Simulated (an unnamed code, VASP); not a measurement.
# KCaZn in VASP and in the unnamed code

```xyz
6
Lattice="4.8719 0.0000 0.0000 -2.4359 4.2192 0.0000 0.0000 0.0000 7.9834" Properties=species:S:1:pos:R:3 pbc="T T T"
Ca    0.0000    0.0000    1.9719
Ca    0.0000    0.0000    5.9636
Zn   -0.0002    2.8129    0.4135
Zn    2.4357    1.4062    4.4052
K    -0.0002    2.8129    3.7282
K     2.4357    1.4062    7.7199
```

Alike in both runs: task single point; functional r2SCAN; k mesh 4 × 4 × 3; occupations fermi-dirac, width 0.0673 eV; no spin polarisation.

```csv
,VASP,unnamed code
version,VASP 6.6.1,unnamed code
potentials or method,"VASP PAW PBE potentials, release 64 (Ca_sv, Zn, K_sv), cutoff 550 eV",PAW plane waves
valence electrons in the cell,62,62
```

```tsv
	VASP	unnamed code	unnamed code less VASP
gap on the k mesh at the Fermi level (eV)	none	none	-
pressure (GPa)	7.3	7.2	-0.12
traceless stress, the component that is largest in VASP (GPa)	-2.13	-2.09	+0.036
rms of the force components (eV/Å)	0.009	0.012	+0.0031
```

VASP's potentials were made for PBE, not for r2SCAN. Atom by atom the forces differ by 0.004 eV/Å (rms over components). A gap of «none» marks a metal or a gap that the smearing closes. The functional is the same, so the differences come from potentials, cutoffs and numerics. The unnamed code's warnings: force scf threshold loose, stress scf threshold loose, structure snapped to symmetry.

The k mesh is coarse, so the values compare programs but aren't converged.

Cost of the runs:

|  | VASP | unnamed code |
| --- | --- | --- |
| wall time | not given | 11 s |
| run on | 1 core | 1 thread |
| processor | Intel Xeon 8259CL | Intel Xeon Platinum 8488C (Sapphire Rapids) |
| launch command | `mpirun -np 1 vasp_std > vasp.out` | `dft run input.yaml --threads 1 --pin off --max-ram 2560MiB --backend cpu --events-out ev --progress --plain --runs-dir out` |

Each time is that of a single run on a shared host, so it is rough. A run may also have computed things that aren't shown. The unnamed code was a development build. These times show the scale of the cost.
